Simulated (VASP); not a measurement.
# BaZrO3 (Pm-3m) in VASP: a series of runs

The runs below take BaZrO3 through single point, with LDA.

Everything below comes from runs of VASP 6.6.1. Logs are shortened: lines on timing, memory, paths and dates and some standing lists are left out, and cuts for length are marked.

## (1) The cell of the first run

Symmetry: Pm-3m, No. 221, cubic system. The conventional cell has a = 4.148 Å, b = 4.148 Å, c = 4.148 Å, α = 90.00°, β = 90.00°, γ = 90.00°. Within 3.9 Å of Ba (site symmetry m-3m) lie 12 O at 2.93 Å and 8 Zr at 3.59 Å. O (site symmetry 4/mmm) has 2 Zr at 2.07 Å within 2.7 Å. Zr (site symmetry m-3m) has 6 O at 2.07 Å within 2.7 Å.

## (2) Single point, LDA

INCAR reads:

```
PREC = Accurate
ENCUT = 600
EDIFF = 1E-6
ISMEAR = 0
SIGMA = 0.02
LREAL = F
LASPH = T
NELM = 120
ALGO = Normal
ISIF = 2
LWAVE = F
LCHARG = T
GGA = CA
LELF = T
LVHAR = T
NBANDS = 28
GGA_COMPAT = F
```

KPOINTS reads:

```
regular mesh
0
Gamma
  6 6 6
```

POSCAR reads:

```
BaZrO3
1.0
    4.1475222305      0.0000000000      0.0000000000
    0.0000000000      4.1475222305      0.0000000000
    0.0000000000      0.0000000000      4.1475222305
Ba O Zr
1 3 1
Direct
    0.0000000000      0.0000000000      0.0000000000
    0.5000000000      0.5000000000      0.0000000000
    0.0000000000      0.5000000000      0.5000000000
    0.5000000000      0.0000000000      0.5000000000
    0.5000000000      0.5000000000      0.5000000000
```

Potentials or basis: VASP PAW LDA potentials, release 64 (Ba_sv, O, Zr_sv).

The run is started by

```sh
$ cat potpaw_LDA.64/Ba_sv/POTCAR potpaw_LDA.64/O/POTCAR potpaw_LDA.64/Zr_sv/POTCAR > POTCAR
$ mpirun -np 1 vasp_std > vasp.out
```

OUTCAR:

```text
PREC = Accurate
   ENCUT = 600
   EDIFF = 1E-6
   ISMEAR = 0
   LREAL = F
   LASPH = T
   NELM = 120
   ISIF = 2
   GGA = CA

 ion  position               nearest neighbor table
   1  0.000  0.000  0.000-   2 2.93   3 2.93   4 2.93   3 2.93   4 2.93   2 2.93   3 2.93   3 2.93
                             2 2.93   4 2.93   4 2.93   2 2.93   5 3.59   5 3.59   5 3.59   5 3.59
   2  0.500  0.500  0.000-   5 2.07   5 2.07   1 2.93   1 2.93   1 2.93   1 2.93
   3  0.000  0.500  0.500-   5 2.07   5 2.07   1 2.93   1 2.93   1 2.93   1 2.93
   4  0.500  0.000  0.500-   5 2.07   5 2.07   1 2.93   1 2.93   1 2.93   1 2.93
   5  0.500  0.500  0.500-   2 2.07   3 2.07   4 2.07   2 2.07   4 2.07   3 2.07   1 3.59   1 3.59
                             1 3.59   1 3.59   1 3.59   1 3.59   1 3.59   1 3.59

  LATTYP: Found a simple cubic cell.
 ALAT       =     4.1475222305

  Lattice vectors:

 A1 = (   4.1475222305,   0.0000000000,   0.0000000000)
 A2 = (   0.0000000000,   4.1475222305,   0.0000000000)
 A3 = (   0.0000000000,   0.0000000000,   4.1475222305)

Analysis of symmetry for initial positions (statically):
=====================================================================
 Subroutine PRICEL returns:
 Original cell was already a primitive cell.

 Routine SETGRP: Setting up the symmetry group for a
 simple cubic supercell.

 Subroutine GETGRP returns: Found 48 space group operations
 (whereof 48 operations were pure point group operations)
 out of a pool of 48 trial point group operations.

The static configuration has the point symmetry O_h .

Analysis of symmetry for dynamics (positions and initial velocities):
=====================================================================
 Subroutine PRICEL returns:
 Original cell was already a primitive cell.

 Routine SETGRP: Setting up the symmetry group for a
 simple cubic supercell.

 Subroutine GETGRP returns: Found 48 space group operations
 (whereof 48 operations were pure point group operations)
 out of a pool of 48 trial point group operations.

The dynamic configuration has the point symmetry O_h .

 Subroutine INISYM returns: Found 48 space group operations
 (whereof 48 operations are pure point group operations),
 and found     1 'primitive' translations

----------------------------------------------------------------------------------------

                                     Primitive cell

  volume of cell :      71.3454

  direct lattice vectors                    reciprocal lattice vectors
     4.147522230  0.000000000  0.000000000     0.241107810  0.000000000  0.000000000
     0.000000000  4.147522230  0.000000000     0.000000000  0.241107810  0.000000000
     0.000000000  0.000000000  4.147522230     0.000000000  0.000000000  0.241107810

  length of vectors
     4.147522230  4.147522230  4.147522230     0.241107810  0.241107810  0.241107810

  position of ions in fractional coordinates (direct lattice)
     0.000000000  0.000000000  0.000000000
     0.500000000  0.500000000  0.000000000
     0.000000000  0.500000000  0.500000000
     0.500000000  0.000000000  0.500000000
     0.500000000  0.500000000  0.500000000

  ion indices of the primitive-cell ions
   primitive index   ion index
                 1           1
                 2           2
                 3           3
                 4           4
                 5           5

----------------------------------------------------------------------------------------

 KPOINTS: regular mesh

Automatic generation of k-mesh.
 Grid dimensions read from file:
 generate k-points for:    6    6    6

 Generating k-lattice:

  Cartesian coordinates                     Fractional coordinates (reciprocal lattice)
     0.040184635  0.000000000  0.000000000     0.166666667  0.000000000  0.000000000
     0.000000000  0.040184635  0.000000000     0.000000000  0.166666667  0.000000000
     0.000000000  0.000000000  0.040184635     0.000000000  0.000000000  0.166666667

  Length of vectors
     0.040184635  0.040184635  0.040184635

  Shift w.r.t. Gamma in fractional coordinates (k-lattice)
     0.000000000  0.000000000  0.000000000

 Subroutine IBZKPT returns following result:
 ===========================================

 Found     20 irreducible k-points:

 Following reciprocal coordinates:
            Coordinates               Weight
  0.000000  0.000000  0.000000      1.000000
  0.166667  0.000000  0.000000      6.000000
  0.333333  0.000000  0.000000      6.000000
  0.500000  0.000000  0.000000      3.000000
  0.166667  0.166667  0.000000     12.000000
  0.333333  0.166667  0.000000     24.000000
[... 12 lines left out ...]
  0.500000  0.500000  0.333333      6.000000
  0.500000  0.500000  0.500000      1.000000
   k-points           NKPTS =     20   k-points in BZ     NKDIM =     20   number of bands    NBANDS=     28
   number of dos      NEDOS =    301   number of ions     NIONS =      5
   total plane-waves  NPLWV =  46656
   dimension x,y,z NGX =    36 NGY =   36 NGZ =   36
   dimension x,y,z NGXF=    72 NGYF=   72 NGZF=   72
   ions per type =               1   3   1
   NGX,Y,Z   is equivalent  to a cutoff of  14.43, 14.43, 14.43 a.u.
   NGXF,Y,Z  is equivalent  to a cutoff of  28.86, 28.86, 28.86 a.u.
 SYSTEM =  unknown system
   PREC   = accura    normal or accurate (medium, high low for compatibility)
   ISTART =      0    job   : 0-new  1-cont  2-samecut
   ICHARG =      2    charge: 1-file 2-atom 10-const
   ISPIN  =      1    spin polarized calculation?
   LNONCOLLINEAR =      F non collinear calculations
   LSORBIT =      F    spin-orbit coupling
   LASPH  =      T    aspherical Exc in radial PAW
   ENCUT  =  600.0 eV  44.10 Ry    6.64 a.u.   8.28  8.28  8.28*2*pi/ulx,y,z
   NELM   =    120;   NELMIN=  2; NELMDL= -5     # of ELM steps
   EDIFF  = 0.1E-05   stopping-criterion for ELM
   LREAL  =      F    real-space projection
   EDIFFG = 0.1E-04   stopping-criterion for IOM
   NSW    =      0    number of steps for IOM
   IBRION =     -1    ionic relax: 0-MD 1-quasi-New 2-CG
   NFREE  =      0    steps in history (QN), initial steepest desc. (CG)
   ISIF   =      2    stress and relaxation
   ISYM   =      2    0-nonsym 1-usesym 2-fastsym
   POTIM  = 0.5000    time-step for ionic-motion
   TEBEG  =    0.0;   TEEND  =   0.0 temperature during run
   PSTRESS=    0.0 pullay stress
   NELECT =      40.0000    total number of electrons
   NUPDOWN=      -1.0000    fix difference up-down
   EMIN   =  10.00;   EMAX   =-10.00  energy-range for DOS
   EFERMI =   0.00;   METHOD = LEGACY
   ISMEAR =     0;   SIGMA  =   0.02  broadening in eV -4-tet -1-fermi 0-gaus
   EFERMI_NEDOS =   21; number of points for ismear=-14 and -15
   IALGO  =     38    algorithm
   IMIX   =      4    mixing-type and parameters
     AMIX     =   0.40;   BMIX     =  1.00
     AMIX_MAG =   1.60;   BMIX_MAG =  1.00
  volume/ion in A,a.u.               =      14.27        96.29
  Fermi-wavevector in a.u.,A,eV,Ry     =   1.349914  2.550968 24.793459  1.822268
  Thomas-Fermi vector in A             =   2.477462
   LORBIT       =      0    0 simple, 1 ext, 2 COOP (PROOUT), +10 PAW based schemes
   GGA     = CA    functional components
   LHFCALC =     F    Hartree Fock is set to
   AEXX    =    0.0000 exact exchange contribution
   IVDW    =     0    specifies the selected vdW correction
   LEPSILON=     F    determine dielectric tensor
   LRPA    =     F    only Hartree local field effects (RPA)
 non-spin polarized calculation
 Gauss-broadening in eV      SIGMA  =   0.02
  energy-cutoff  :      600.00
  volume of cell :       71.35
 maximum number of plane-waves:      2408
 NGX is ok and might be reduce to    36
   NGX = 17   NGY = 17   NGZ = 17

 number of electron      39.9999990 magnetization

 Free energy of the ion-electron system (eV)
  ---------------------------------------------------
  ext. energy  EPLUGINS =         0.00000000
  ---------------------------------------------------
  free energy    TOTEN  =       -45.74521533 eV

  energy without entropy =      -45.74521533  energy(sigma->0) =      -45.74521533

 E-fermi :   3.9597     XC(G=0): -11.3936

 val. band max:        3.7009467320   @ k =   0.5000   0.5000   0.5000
 cond. band min:       6.8341851811   @ k =   0.0000   0.0000   0.0000
 fundamental gap:      3.1332384492
 Fermi energy:         3.9596893151

 k-point     1 :       0.0000    0.0000    0.0000
  band No.  band energies     occupation
      1     -42.7663      2.00000
      2     -21.3418      2.00000
      3     -21.1511      2.00000
      4     -21.1511      2.00000
      5     -21.1511      2.00000
      6     -12.4086      2.00000
[... 20 lines left out ...]
     27      11.5368      0.00000
     28      11.5368      0.00000

 k-point     2 :       0.1667    0.0000    0.0000
  band No.  band energies     occupation
      1     -42.7653      2.00000
      2     -21.4222      2.00000
      3     -21.1489      2.00000
      4     -21.1489      2.00000
      5     -21.1258      2.00000
      6     -12.4299      2.00000
[... 20 lines left out ...]
     27      11.5392      0.00000
     28      12.0646      0.00000

 k-point     3 :       0.3333    0.0000    0.0000
  band No.  band energies     occupation
      1     -42.7632      2.00000
      2     -21.5657      2.00000
      3     -21.1445      2.00000
      4     -21.1445      2.00000
      5     -21.0855      2.00000
      6     -12.5686      2.00000
[... 20 lines left out ...]
     27      11.5386      0.00000
     28      11.7492      0.00000

 k-point     4 :       0.5000    0.0000    0.0000
  band No.  band energies     occupation
      1     -42.7622      2.00000
      2     -21.6327      2.00000
      3     -21.1423      2.00000
      4     -21.1423      2.00000
      5     -21.0670      2.00000
      6     -12.6434      2.00000
[... 454 lines left out ...]
     27      12.1112      0.00000
     28      12.8477      0.00000

 k-point    19 :       0.5000    0.5000    0.3333
  band No.  band energies     occupation
      1     -42.7551      2.00000
      2     -21.4230      2.00000
      3     -21.4230      2.00000
      4     -21.3518      2.00000
      5     -21.1946      2.00000
      6     -11.3773      2.00000
[... 20 lines left out ...]
     27      12.3912      0.00000
     28      13.2184      0.00000

 k-point    20 :       0.5000    0.5000    0.5000
  band No.  band energies     occupation
      1     -42.7540      2.00000
      2     -21.4198      2.00000
      3     -21.4198      2.00000
      4     -21.4198      2.00000
      5     -21.1836      2.00000
      6     -11.0490      2.00000
[... 20 lines left out ...]
     27      13.0854      0.00000
     28      13.0854      0.00000

------------------------ aborting loop because EDIFF is reached ----------------------------------------

  FORCE on cell =-STRESS in cart. coord.  units (eV):
  Direction    XX          YY          ZZ          XY          YZ          ZX
  --------------------------------------------------------------------------------------
  -------------------------------------------------------------------------------------
  Total        0.5908220      0.5908220      0.5908220      0.0000000     -0.0000000      0.0000000
  in kB       13.2678654     13.2678654     13.2678654      0.0000000     -0.0000000      0.0000000
  external PRESSURE =      13.2678654 kB  Pullay stress =       0.0000000 kB

 VOLUME and BASIS-vectors are now :
 -----------------------------------------------------------------------------
  energy-cutoff  :      600.00
  volume of cell :       71.35
      direct lattice vectors                 reciprocal lattice vectors
     4.147522230  0.000000000  0.000000000     0.241107810  0.000000000  0.000000000
     0.000000000  4.147522230  0.000000000     0.000000000  0.241107810  0.000000000
     0.000000000  0.000000000  4.147522230     0.000000000  0.000000000  0.241107810

 POSITION                                       TOTAL-FORCE (eV/Angst)
 -----------------------------------------------------------------------------------
      0.00000      0.00000      0.00000         0.000000      0.000000      0.000000
      2.07376      2.07376      0.00000         0.000000      0.000000      0.000000
      0.00000      2.07376      2.07376         0.000000      0.000000      0.000000
      2.07376      0.00000      2.07376         0.000000      0.000000      0.000000
      2.07376      2.07376      2.07376         0.000000      0.000000      0.000000
 -----------------------------------------------------------------------------------
    total drift:                                0.000000      0.000000      0.000000

  FREE ENERGIE OF THE ION-ELECTRON SYSTEM (eV)
  ---------------------------------------------------
  free  energy   TOTEN  =       -45.7452153331 eV

  energy  without entropy=      -45.7452153331  energy(sigma->0) =      -45.74521533
```

Wall time 49 s (1 thread of Intel Xeon 8481C, shared host); peak memory 0.2 GiB.

Results:

```yaml
Free_energy: -45.7452 eV
Pressure: 1.3 GPa
Band_gap_on_the_k_mesh: 3.13 eV (least direct gap 3.31 eV)
```

Levels at points of the mesh, in eV from the valence-band top:
| k point | band 18 | band 19 | band 20 | band 21 | band 22 | band 23 |
| --- | --- | --- | --- | --- | --- | --- |
| (0.00, 0.00, 0.00) | -0.18 | -0.18 | -0.18 | 3.13 | 3.13 | 3.13 |
| (0.50, 0.00, 0.00) | -1.81 | -0.40 | -0.40 | 3.62 | 5.86 | 5.86 |
| (0.50, 0.50, 0.00) | -0.93 | -0.70 | -0.08 | 5.83 | 5.83 | 6.57 |
| (0.50, 0.50, 0.50) | 0.00 | 0.00 | 0.00 | 6.04 | 6.04 | 6.04 |

Caveat: spin-orbit coupling is left out, which moves the levels of the heavy elements.

## (3) Single point, LDA

INCAR reads:

```
SYSTEM = BaZrO3
ALGO = Normal
EDIFF = 1E-6
ENCUT = 600
GGA = CA
GGA_COMPAT = .False.
ISIF = 2
ISMEAR = 0
LASPH = .True.
LCHARG = .False.
LREAL = .False.
LWAVE = .False.
NBANDS = 28
NELM = 120
PREC = Accurate
SIGMA = 0.02
```

KPOINTS reads:

```
k-points
0
Gamma
  6 6 6
  0 0 0
```

POSCAR is that of step 2.

Potentials or basis: VASP PAW LDA potentials, release 64 (Ba_sv, O, Zr_sv).

The run is started by

```sh
$ cat potpaw_LDA.64/Ba_sv/POTCAR potpaw_LDA.64/O/POTCAR potpaw_LDA.64/Zr_sv/POTCAR > POTCAR
$ mpirun -np 1 vasp_std > vasp.out
```

It took 24 s on 1 thread of Intel Xeon 8481C, shared host; peak memory 0.2 GiB.

Results (log left out):

* Free energy: -45.7452 eV
* Pressure: 1.3 GPa
* Band gap on the k mesh: 3.13 eV (least direct gap 3.31 eV)

Levels at points of the mesh, in eV from the valence-band top:
| k point | band 18 | band 19 | band 20 | band 21 | band 22 | band 23 |
| --- | --- | --- | --- | --- | --- | --- |
| (0.00, 0.00, 0.00) | -0.18 | -0.18 | -0.18 | 3.13 | 3.13 | 3.13 |
| (0.50, 0.00, 0.00) | -1.81 | -0.40 | -0.40 | 3.62 | 5.86 | 5.86 |
| (0.50, 0.50, 0.00) | -0.93 | -0.70 | -0.08 | 5.83 | 5.83 | 6.57 |
| (0.50, 0.50, 0.50) | 0.00 | 0.00 | 0.00 | 6.04 | 6.04 | 6.04 |

Caveat: spin-orbit coupling is left out, which moves the levels of the heavy elements. A k mesh can miss the band edges.
